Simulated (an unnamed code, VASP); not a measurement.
# InSb: VASP beside the unnamed code

```
In Sb
1.0
     4.64532    0.00000    0.00000
    -2.32266    4.02297    0.00000
     0.00000    0.00000   19.04912
In Sb
2 2
Direct
  0.33333 0.66667 0.27689
  0.66667 0.33333 0.59578
  0.66667 0.33333 0.23623
  0.00000 0.00000 0.55512
```

Alike in both runs: task single point; functional PBE; dispersion D3(BJ); k mesh 6 × 6 × 1; occupations gaussian, width 0.05 eV; no spin polarisation.

```csv
,VASP,unnamed code
version,VASP 6.6.1,unnamed code
potentials or method,"VASP PAW PBE potentials, release 64 (In_d, Sb), cutoff 400 eV","scalar-relativistic, plane waves, PAW"
valence electrons in the cell,36,56
```

|  | VASP | unnamed code | unnamed code less VASP |
| --- | --- | --- | --- |
| gap on the k mesh at the Fermi level (eV) | 0.13 | 0.14 | +0.006 |
| least direct gap on the mesh (eV) | 0.13 | 0.14 | +0.006 |
| rms of the force components (eV/Å) | 0.025 | 0.023 | -0.0012 |

VASP's potentials hold 36 valence electrons a cell and the unnamed code's 56, so a difference there can come from the potentials and not from the codes.

Neither program's run includes spin-orbit coupling.

How long it took:

- unnamed code: 4.3 s of wall time on 1 thread of an Intel Xeon Platinum 8559C (Emerald Rapids), started by `dft run input.yaml --threads 1 --pin off --max-ram 3072MiB --backend cpu --events-out ev --progress --plain --runs-dir out`.

Each time is that of a single run on a host shared with other jobs, which can slow it. A time includes anything else that the run computed. The unnamed code was a development build.
